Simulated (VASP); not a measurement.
# TiH (Pm-3m) in VASP: a series of runs

Runs on TiH. Level: PBE. Tasks: relaxation of cell and atoms, single point.

Everything below comes from runs of VASP 6.6.1. Logs are shortened: lines on timing, memory, paths and dates and some standing lists are left out, and cuts for length are marked.

## (1) The cell of the first run

Symmetry: Pm-3m, No. 221, cubic system. The conventional cell has a = 2.570 Å, b = 2.570 Å, c = 2.570 Å, α = 90.00°, β = 90.00°, γ = 90.00°. Ti (site symmetry m-3m) has 8 H at 2.23 Å and 6 Ti at 2.57 Å within 2.9 Å. Within 2.9 Å of H (site symmetry m-3m) lie 8 Ti at 2.23 Å and 6 H at 2.57 Å.

## (2) Relaxation of cell and atoms, PBE, target pressure 30 GPa, at which the enthalpy is minimised

The input, INCAR:

```
SYSTEM = TiH
PREC = Accurate
ENCUT = 500
EDIFF = 1E-7
ISMEAR = 0
SIGMA = 0.1
LREAL = .FALSE.
LASPH = .TRUE.
NELM = 120
ALGO = Normal
ISIF = 3
LWAVE = .FALSE.
LCHARG = .FALSE.
GGA = PE
IBRION = 2
NSW = 80
EDIFFG = -0.03
PSTRESS = 300.0
GGA_COMPAT = .FALSE.
NELMIN = 4
```

The input, KPOINTS:

```
Automatic mesh
0
G
  18 18 18
  0 0 0
```

The input, POSCAR:

```
TiH
1.0
    2.5700000000      0.0000000000      0.0000000000
    0.0000000000      2.5700000000      0.0000000000
    0.0000000000      0.0000000000      2.5700000000
Ti H
1 1
Direct
    0.0000000000      0.0000000000      0.0000000000
    0.5000000000      0.5000000000      0.5000000000
```

Potentials or basis: VASP PAW PBE potentials, release 64 (Ti_sv, H).

The run is started by

```sh
$ cat potpaw_PBE.64/Ti_sv/POTCAR potpaw_PBE.64/H/POTCAR > POTCAR
$ mpirun -np 1 vasp_std > vasp.out
```

OUTCAR:

```text
SYSTEM = TiH
   PREC = Accurate
   ENCUT = 500
   EDIFF = 1E-7
   ISMEAR = 0
   LREAL = .FALSE.
   LASPH = .TRUE.
   NELM = 120
   ISIF = 3
   GGA = PE
   IBRION = 2
   NSW = 80
   EDIFFG = -0.03
   PSTRESS = 300.0
   NELMIN = 4

 ion  position               nearest neighbor table
   1  0.000  0.000  0.000-
   2  0.500  0.500  0.500-

  LATTYP: Found a simple cubic cell.
 ALAT       =     2.5700000000

  Lattice vectors:

 A1 = (   2.5700000000,   0.0000000000,   0.0000000000)
 A2 = (   0.0000000000,   2.5700000000,   0.0000000000)
 A3 = (   0.0000000000,   0.0000000000,   2.5700000000)

Analysis of symmetry for initial positions (statically):
=====================================================================
 Subroutine PRICEL returns:
 Original cell was already a primitive cell.

 Routine SETGRP: Setting up the symmetry group for a
 simple cubic supercell.

 Subroutine GETGRP returns: Found 48 space group operations
 (whereof 48 operations were pure point group operations)
 out of a pool of 48 trial point group operations.

The static configuration has the point symmetry O_h .

Analysis of symmetry for dynamics (positions and initial velocities):
=====================================================================
 Subroutine PRICEL returns:
 Original cell was already a primitive cell.

 Routine SETGRP: Setting up the symmetry group for a
 simple cubic supercell.

 Subroutine GETGRP returns: Found 48 space group operations
 (whereof 48 operations were pure point group operations)
 out of a pool of 48 trial point group operations.

The dynamic configuration has the point symmetry O_h .

 Subroutine INISYM returns: Found 48 space group operations
 (whereof 48 operations are pure point group operations),
 and found     1 'primitive' translations

----------------------------------------------------------------------------------------

                                     Primitive cell

  volume of cell :      16.9746

  direct lattice vectors                    reciprocal lattice vectors
     2.570000000  0.000000000  0.000000000     0.389105058  0.000000000  0.000000000
     0.000000000  2.570000000  0.000000000     0.000000000  0.389105058  0.000000000
     0.000000000  0.000000000  2.570000000     0.000000000  0.000000000  0.389105058

  length of vectors
     2.570000000  2.570000000  2.570000000     0.389105058  0.389105058  0.389105058

  position of ions in fractional coordinates (direct lattice)
     0.000000000  0.000000000  0.000000000
     0.500000000  0.500000000  0.500000000

  ion indices of the primitive-cell ions
   primitive index   ion index
                 1           1
                 2           2

----------------------------------------------------------------------------------------

 KPOINTS: Automatic mesh

Automatic generation of k-mesh.
 Grid dimensions read from file:
 generate k-points for:   18   18   18

 Generating k-lattice:

  Cartesian coordinates                     Fractional coordinates (reciprocal lattice)
     0.021616948  0.000000000  0.000000000     0.055555556  0.000000000  0.000000000
     0.000000000  0.021616948  0.000000000     0.000000000  0.055555556  0.000000000
     0.000000000  0.000000000  0.021616948     0.000000000  0.000000000  0.055555556

  Length of vectors
     0.021616948  0.021616948  0.021616948

  Shift w.r.t. Gamma in fractional coordinates (k-lattice)
     0.000000000  0.000000000  0.000000000

 Subroutine IBZKPT returns following result:
 ===========================================

 Found    220 irreducible k-points:

 Following reciprocal coordinates:
            Coordinates               Weight
  0.000000  0.000000  0.000000      1.000000
  0.055556  0.000000  0.000000      6.000000
  0.111111  0.000000  0.000000      6.000000
  0.166667  0.000000  0.000000      6.000000
  0.222222  0.000000  0.000000      6.000000
  0.277778  0.000000  0.000000      6.000000
[... 16 lines left out ...]
  0.277778  0.111111  0.000000     24.000000
  0.333333  0.111111  0.000000     24.000000
 [... further k-points ...]
   k-points           NKPTS =    220   k-points in BZ     NKDIM =    220   number of bands    NBANDS=     10
   number of dos      NEDOS =    301   number of ions     NIONS =      2
   total plane-waves  NPLWV =   8000
   dimension x,y,z NGX =    20 NGY =   20 NGZ =   20
   dimension x,y,z NGXF=    40 NGYF=   40 NGZF=   40
   ions per type =               1   1
   NGX,Y,Z   is equivalent  to a cutoff of  12.94, 12.94, 12.94 a.u.
   NGXF,Y,Z  is equivalent  to a cutoff of  25.87, 25.87, 25.87 a.u.
 SYSTEM =  TiH
   PREC   = accura    normal or accurate (medium, high low for compatibility)
   ISTART =      0    job   : 0-new  1-cont  2-samecut
   ICHARG =      2    charge: 1-file 2-atom 10-const
   ISPIN  =      1    spin polarized calculation?
   LNONCOLLINEAR =      F non collinear calculations
   LSORBIT =      F    spin-orbit coupling
   LASPH  =      T    aspherical Exc in radial PAW
   ENCUT  =  500.0 eV  36.75 Ry    6.06 a.u.   4.69  4.69  4.69*2*pi/ulx,y,z
   NELM   =    120;   NELMIN=  4; NELMDL= -5     # of ELM steps
   EDIFF  = 0.1E-06   stopping-criterion for ELM
   LREAL  =      F    real-space projection
   EDIFFG = -.3E-01   stopping-criterion for IOM
   NSW    =     80    number of steps for IOM
   IBRION =      2    ionic relax: 0-MD 1-quasi-New 2-CG
   NFREE  =      1    steps in history (QN), initial steepest desc. (CG)
   ISIF   =      3    stress and relaxation
   ISYM   =      2    0-nonsym 1-usesym 2-fastsym
   POTIM  = 0.5000    time-step for ionic-motion
   TEBEG  =    0.0;   TEEND  =   0.0 temperature during run
   PSTRESS=  300.0 pullay stress
   NELECT =      13.0000    total number of electrons
   NUPDOWN=      -1.0000    fix difference up-down
   EMIN   =  10.00;   EMAX   =-10.00  energy-range for DOS
   EFERMI =   0.00;   METHOD = LEGACY
   ISMEAR =     0;   SIGMA  =   0.10  broadening in eV -4-tet -1-fermi 0-gaus
   EFERMI_NEDOS =   21; number of points for ismear=-14 and -15
   IALGO  =     38    algorithm
   IMIX   =      4    mixing-type and parameters
     AMIX     =   0.40;   BMIX     =  1.00
     AMIX_MAG =   1.60;   BMIX_MAG =  1.00
  volume/ion in A,a.u.               =       8.49        57.28
  Fermi-wavevector in a.u.,A,eV,Ry     =   1.497808  2.830447 30.523704  2.243429
  Thomas-Fermi vector in A             =   2.609648
   LORBIT       =      0    0 simple, 1 ext, 2 COOP (PROOUT), +10 PAW based schemes
   GGA     = PE    functional components
   LHFCALC =     F    Hartree Fock is set to
   AEXX    =    0.0000 exact exchange contribution
   IVDW    =     0    specifies the selected vdW correction
   LEPSILON=     F    determine dielectric tensor
   LRPA    =     F    only Hartree local field effects (RPA)
 conjugate gradient relaxation of ions
 non-spin polarized calculation
 Gauss-broadening in eV      SIGMA  =   0.10
  energy-cutoff  :      500.00
  volume of cell :       16.97
 maximum number of plane-waves:       449
 NGX is ok and might be reduce to    20
   NGX =  9   NGY =  9   NGZ =  9

--------------------------------------- Ionic step        1  -------------------------------------------

 number of electron      13.0000009 magnetization

 Free energy of the ion-electron system (eV)
  ---------------------------------------------------
  ext. energy  EPLUGINS =         0.00000000
  ---------------------------------------------------
  free energy    TOTEN  =       -10.75919416 eV

  energy without entropy =      -10.75407756  energy(sigma->0) =      -10.75663586

 E-fermi :   9.6666     XC(G=0): -12.2125

 val. band max:        9.6655318245   @ k =   0.3889   0.2222   0.2222
 cond. band min:       9.6702481178   @ k =   0.3889   0.3333   0.2222
 fundamental gap:      0.0047162933
 Fermi energy:         9.6665798094

 k-point     1 :       0.0000    0.0000    0.0000
  band No.  band energies     occupation
      1     -46.7650      2.00000
      2     -22.4466      2.00000
      3     -22.4466      2.00000
      4     -22.4466      2.00000
      5      -0.2427      2.00000
      6       7.9757      2.00000
      7       7.9757      2.00000
      8      13.8726      0.00000
      9      13.8726      0.00000
     10      13.8726      0.00000

 k-point     2 :       0.0556    0.0000    0.0000
  band No.  band energies     occupation
      1     -46.7599      2.00000
      2     -22.4834      2.00000
      3     -22.4435      2.00000
      4     -22.4435      2.00000
      5      -0.1653      2.00000
      6       7.9997      2.00000
      7       8.0360      2.00000
      8      13.7808      0.00000
      9      13.7808      0.00000
     10      13.8789      0.00000
[... 353 lines left out ...]
  FREE ENERGIE OF THE ION-ELECTRON SYSTEM (eV)
  ---------------------------------------------------
  free  energy   TOTEN  =       -10.4430630377 eV

  energy  without entropy=      -10.4381941439  energy(sigma->0) =      -10.44062859

  enthalpy is  TOTEN    =        -7.6353445131 eV   P V=        2.8077185246

--------------------------------------- Ionic step        3  -------------------------------------------

 number of electron      12.9999993 magnetization

 Free energy of the ion-electron system (eV)
  ---------------------------------------------------
  ext. energy  EPLUGINS =         0.00000000
  ---------------------------------------------------
  free energy    TOTEN  =       -10.57472846 eV

  energy without entropy =      -10.56991609  energy(sigma->0) =      -10.57232227

 E-fermi :  10.6490     XC(G=0): -12.6313

 val. band max:       10.6397405845   @ k =   0.5000   0.1667   0.1111
 cond. band min:      10.6529456503   @ k =   0.2222   0.2222   0.1667
 fundamental gap:      0.0132050658
 Fermi energy:        10.6489743345

 k-point     1 :       0.0000    0.0000    0.0000
  band No.  band energies     occupation
      1     -45.7156      2.00000
      2     -21.2295      2.00000
      3     -21.2295      2.00000
      4     -21.2295      2.00000
      5       0.3346      2.00000
      6       8.7446      2.00000
      7       8.7446      2.00000
      8      15.2639      0.00000
      9      15.2639      0.00000
     10      15.2640      0.00000

 k-point     2 :       0.0556    0.0000    0.0000
  band No.  band energies     occupation
      1     -45.7087      2.00000
      2     -21.2770      2.00000
      3     -21.2255      2.00000
      4     -21.2255      2.00000
      5       0.4192      2.00000
      6       8.7711      2.00000
      7       8.8156      2.00000
      8      15.1597      0.00000
      9      15.1597      0.00000
     10      15.2712      0.00000
[... 308 lines left out ...]
 POSITION                                       TOTAL-FORCE (eV/Angst)
 -----------------------------------------------------------------------------------
      0.00000      0.00000      0.00000         0.000000      0.000000      0.000000
      1.24953      1.24953      1.24953        -0.000000     -0.000000      0.000000
 -----------------------------------------------------------------------------------
    total drift:                                0.000000      0.000000      0.000000

  FREE ENERGIE OF THE ION-ELECTRON SYSTEM (eV)
  ---------------------------------------------------
  free  energy   TOTEN  =       -10.5747284615 eV

  energy  without entropy=      -10.5699160873  energy(sigma->0) =      -10.57232227

  enthalpy is  TOTEN    =        -7.6523378828 eV   P V=        2.9223905788

 reached required accuracy - stopping structural energy minimisation
```

It took 70 s on 1 thread of Intel Xeon (Emerald Rapids), shared host; peak memory 0.17 GiB.

Results:

```
Free energy                                                : -10.5747 eV
Relaxed volume                                             : 7.80 Å³/atom
Relaxed cell                                               : a = 2.499 Å, b = 2.499 Å, c = 2.499 Å, α = 90.00°, β = 90.00°, γ = 90.00°
Space group after relaxing (to 0.1 Å)                      : Pm-3m (No. 221)
Energy change on relaxing (the run minimises the enthalpy) : +92.2 meV/atom
Ionic steps                                                : 3
Pressure after relaxing                                    : 30.0 GPa
Band gap on the k mesh                                     : zero (an odd number of electrons rules out a gap without spin polarisation)
```

Step by step:
| step | energy change (eV) | largest force (eV/Å) | pressure (GPa) | volume (Å³) |
| --- | --- | --- | --- | --- |
| 1 | 0.0000 | 0.0000 | 14.15 | 16.97 |
| 2 | 0.3161 | 0.0000 | 39.13 | 14.99 |
| 3 | 0.1845 | 0.0000 | 30.00 | 15.61 |

Final structure:
```
Ti H
1.0
     2.49906    0.00000    0.00000
     0.00000    2.49906    0.00000
     0.00000    0.00000    2.49906
Ti H
1 1
Direct
  0.00000 0.00000 0.00000
  0.50000 0.50000 0.50000
```

Levels at points of the mesh, in eV from the Fermi level:
| k point | band 5 | band 6 | band 7 | band 8 | band 9 | band 10 |
| --- | --- | --- | --- | --- | --- | --- |
| (0.00, 0.00, 0.00) | -10.31 | -1.90 | -1.90 | 4.61 | 4.61 | 4.62 |
| (0.50, 0.00, 0.00) | -6.13 | -2.79 | -0.92 | 1.98 | 1.98 | 4.86 |
| (0.50, 0.50, 0.00) | -7.36 | -0.29 | 2.69 | 2.69 | 4.56 | 4.56 |
| (0.50, 0.50, 0.50) | -2.46 | -2.46 | -2.46 | -2.03 | 6.24 | 6.24 |

Caveat: the cell is relaxed towards a set pressure, so the run minimises the enthalpy, not the energy; an odd number of electrons without spin polarisation forces a metal; a magnetic or distorted state may lie lower.

## (3) Single point, PBE

This run uses another cell than the first one, of 8.22 Å³/atom.

The input, INCAR:

```
SYSTEM = TiH
PREC     = Accurate       ! precision mode
ENCUT    = 500            ! plane-wave cutoff, eV
EDIFF    = 1E-6           ! SCF threshold, eV
ISMEAR   = 0              ! smearing method
SIGMA    = 0.1            ! smearing width, eV
LREAL    = .False.        ! projectors in reciprocal space
LASPH    = .True.         ! aspherical terms in the spheres
NELM     = 120            ! most SCF steps
ALGO     = Normal         ! electronic algorithm
ISIF     = 2              ! what is computed and relaxed
LWAVE    = .False.        ! write WAVECAR
LCHARG   = .False.        ! write CHGCAR
GGA      = PE             ! functional
NBANDS   = 14             ! bands
GGA_COMPAT= .False.
```

The input, KPOINTS:

```
Automatic mesh
0
Gamma
  18 18 18
  0 0 0
```

The input, POSCAR:

```
TiH
1.0
    2.5426235729      0.0000000000      0.0000000000
    0.0000000000      2.5426235729      0.0000000000
    0.0000000000      0.0000000000      2.5426235729
Ti H
1 1
Direct
    0.0000000000      0.0000000000      0.0000000000
    0.5000000000      0.5000000000      0.5000000000
```

Potentials or basis: VASP PAW PBE potentials, release 64 (Ti_sv, H).

The run is started by

```sh
$ cat potpaw_PBE.64/Ti_sv/POTCAR potpaw_PBE.64/H/POTCAR > POTCAR
$ mpirun -np 1 vasp_std > vasp.out
```

Wall time 35 s (1 thread of Intel Xeon (Emerald Rapids), shared host); peak memory 0.16 GiB.

It converged, with:

```
Free energy            : -10.7019 eV
Pressure               : 19.7 GPa
Band gap on the k mesh : zero (an odd number of electrons rules out a gap without spin polarisation)
```

Levels at points of the mesh, in eV from the Fermi level:
| k point | band 4 | band 5 | band 6 | band 7 | band 8 | band 9 | band 10 | band 11 |
| --- | --- | --- | --- | --- | --- | --- | --- | --- |
| (0.00, 0.00, 0.00) | -32.02 | -10.06 | -1.77 | -1.77 | 4.36 | 4.36 | 4.36 | 12.30 |
| (0.50, 0.00, 0.00) | -31.91 | -6.04 | -2.78 | -0.85 | 1.91 | 1.91 | 4.59 | 7.76 |
| (0.50, 0.50, 0.00) | -31.80 | -7.01 | -0.31 | 2.57 | 2.57 | 4.25 | 4.25 | 5.67 |
| (0.50, 0.50, 0.50) | -32.88 | -2.27 | -2.27 | -2.27 | -1.95 | 5.87 | 5.87 | 12.19 |

Caveat: the cell stands under pressure; an odd number of electrons without spin polarisation forces a metal; a magnetic or distorted state may lie lower.

[end of part 1 of 2]
